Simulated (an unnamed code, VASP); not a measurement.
OsRh in VASP and in the unnamed code

```
Os Rh
1.0
     1.35681    0.78335    4.44447
    -1.35681    0.78335    4.44447
     0.00000   -1.56671    4.44447
Os Rh
1 1
Cartesian
  0.0000 0.0000 0.0000
  0.0000 0.0000 6.6667
```

Alike in both runs: functional PBE; k mesh 6 × 6 × 6; occupations gaussian, width 0.1 eV; no spin polarisation.

The unnamed code relaxed the structure, and its values are those at the end. VASP's run is a single point on that final structure, the one shown.

|  | VASP | unnamed code |
| --- | --- | --- |
| version | VASP 6.6.1 | unnamed code |
| potentials or method | VASP PAW PBE potentials, release 64 (Os, Rh_pv) | scalar-relativistic, plane waves, PAW |
| plane-wave cutoff (eV) | 520 | 420 |
| valence electrons in the cell | 23 | 33 |

|  | VASP | unnamed code | unnamed code less VASP |
| --- | --- | --- | --- |
| gap on the k mesh at the Fermi level (eV) | none | none | - |
| pressure (GPa) | 0.1 | 0.1 | -0.01 |

A gap of «none» marks a metal or a gap that the smearing closes. VASP's potentials hold 23 valence electrons a cell and the unnamed code's 33, so a difference there can come from the potentials and not from the codes.

The k mesh is coarse, so the values compare programs but aren't converged. Neither program's run includes spin-orbit coupling.

Run times:

|  | VASP | unnamed code |
| --- | --- | --- |
| wall time | not given | 3.3 s |
| run on | 1 core | 1 thread |
| processor | Intel Xeon Platinum 8559C (Emerald Rapids) | Intel Xeon 6975P-C (Granite Rapids) |
| launch command | `mpirun -np 1 vasp_std > vasp.out` | `dft run input.yaml --threads 1 --pin off --max-ram 2560MiB --backend cpu --events-out ev --progress --plain --runs-dir out` |

Each run was timed once on a host shared with other jobs, which can slow it. The unnamed code's time covers its whole relaxation, of 5 steps. The unnamed code was a development build. These times show the scale of the cost.
